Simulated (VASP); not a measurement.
Write the native input for VASP 6.6.1 that does the following.

| Item | Value |
| --- | --- |
| Task | relaxation of cell and atoms |
| Functional | r2SCAN |
| Potentials or basis | VASP PAW PBE potentials, release 64 (Mg, O) |
| Cutoff | 660 eV |
| k mesh | 8 × 8 × 8 |
| Occupations | gaussian, width 0.1 eV |
| Spin | no spin polarisation |
| Target pressure | 23.2 GPa |
| Dipole correction | no |
| Further INCAR settings | ALGO = Normal; EDIFF = 1e-07; IBRION = 2; EDIFFG = -0.05; NSW = 80; ISIF = 3 |

Crystal: MgO.

```
Mg O
1.0
     0.00000    2.02575    2.02575
     2.02575    0.00000    2.02575
     2.02575    2.02575    0.00000
Mg O
1 1
Direct
  0.00000 0.00000 0.00000
  0.50000 0.50000 0.50000
```

One way to write it, as run:

POSCAR

```
MgO
1.0
    0.0000000000      2.0257464076      2.0257464076
    2.0257464076      0.0000000000      2.0257464076
    2.0257464076      2.0257464076      0.0000000000
Mg O
1 1
Direct
    0.0000000000      0.0000000000      0.0000000000
    0.5000000000      0.5000000000      0.5000000000
```

INCAR.step1

```
SYSTEM = MgO
ALGO = Normal
EDIFF = 1E-5
EDIFFG = -0.005
ENCUT = 660
GGA = PE
GGA_COMPAT = .False.
IBRION = 2
ISIF = 3
ISMEAR = 0
LASPH = .True.
LCHARG = .False.
LREAL = .False.
LWAVE = .True.
NELM = 120
NELMIN = 4
NSW = 100
PREC = Accurate
SIGMA = 0.1
```

INCAR.step2

```
SYSTEM = MgO
ALGO = Normal
EDIFF = 1E-7
EDIFFG = -0.05
ENCUT = 660
GGA_COMPAT = .False.
IBRION = 2
ISIF = 3
ISMEAR = 0
ISTART = 1
LASPH = .True.
LCHARG = .False.
LMIXTAU = .True.
LREAL = .False.
LWAVE = .False.
METAGGA = R2SCAN
NELM = 120
NELMIN = 4
NSW = 80
PREC = Accurate
PSTRESS = 232.0
SIGMA = 0.1
```

KPOINTS

```
k-points
0
Gamma
  8 8 8
  0 0 0
```

Potentials or basis: VASP PAW PBE potentials, release 64 (Mg, O).

Command:

```bash
$ cat potpaw_PBE.64/Mg/POTCAR potpaw_PBE.64/O/POTCAR > POTCAR
$ cp INCAR.step1 INCAR
$ mpirun -np 1 vasp_std > vasp.out
$ cp INCAR.step2 INCAR
$ mpirun -np 1 vasp_std > vasp.out
```

It gave:

The relaxed volume is 8.27 Å³/atom. The relaxed cell is a = 2.860 Å, b = 2.860 Å, c = 2.860 Å, α = 60.00°, β = 60.00°, γ = 60.00°. The space group after relaxing (to 0.1 Å) is Fm-3m (No. 225) and the energy change on relaxing (the run minimises the enthalpy) is +6.2 meV/atom. The ionic steps are 3. The pressure after relaxing is 23.2 GPa. The band gap on the k mesh is 6.94 eV.

Caveat: the cell is relaxed towards a set pressure, so the run minimises the enthalpy, not the energy; the PAW data sets were made with another functional, which shifts forces and pressure a little.

Wall time 74 s on 1 thread of Intel Xeon 8481C (shared host), peak memory 0.15 GiB.
